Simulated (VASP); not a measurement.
A run of VASP 6.6.1 is set up as follows.

File POSCAR:

```
Co
1.0
    0.0000000000      1.6777157252      1.6777157252
    1.6777157252      0.0000000000      1.6777157252
    1.6777157252      1.6777157252      0.0000000000
Co
1
Direct
    0.0000000000      0.0000000000      0.0000000000
```

INCAR.step1

```
SYSTEM = Co
PREC = Accurate
ENCUT = 520
EDIFF = 1E-5
ISMEAR = -1
SIGMA = 0.1
LREAL = .FALSE.
LASPH = .TRUE.
NELM = 80
ALGO = Normal
ISIF = 2
LWAVE = .TRUE.
LCHARG = .FALSE.
GGA = PE
NBANDS = 10
```

INCAR.step2

```
SYSTEM = Co
PREC = Accurate
ENCUT = 520
EDIFF = 1E-7
ISMEAR = -1
SIGMA = 0.1
LREAL = .FALSE.
LASPH = .TRUE.
NELM = 80
ALGO = Normal
ISIF = 2
LWAVE = .FALSE.
LCHARG = .FALSE.
GGA = PE
LHFCALC = .TRUE.
HFSCREEN = 0.2079
PRECFOCK = Normal
ISTART = 1
NBANDS = 10
```

File KPOINTS:

```
Automatic mesh
0
G
  6 6 6
  0 0 0
```

Potentials or basis: VASP PAW PBE potentials, release 64 (Co).

Launch:

```console
$ cat potpaw_PBE.64/Co/POTCAR > POTCAR
$ cp INCAR.step1 INCAR
$ mpirun -np 1 vasp_std > vasp.out
$ cp INCAR.step2 INCAR
$ mpirun -np 1 vasp_std > vasp.out
```

(1) Estimate the pressure.

(2) What does it give for the band gap on the k mesh?

Answers

(1) 17.8 GPa.

(2) zero (an odd number of electrons rules out a gap without spin polarisation).

Caveat: the k points lie up to 0.54 Å⁻¹ apart, too coarse for converged energies and pressures of a metal; the PAW data sets were made with another functional, which shifts forces and pressure a little; the run has no spin polarisation.

Timing: the HSE06 single point behind this took 10 min of wall time on one MPI rank of Intel Xeon 8259CL. The host was shared with other jobs.
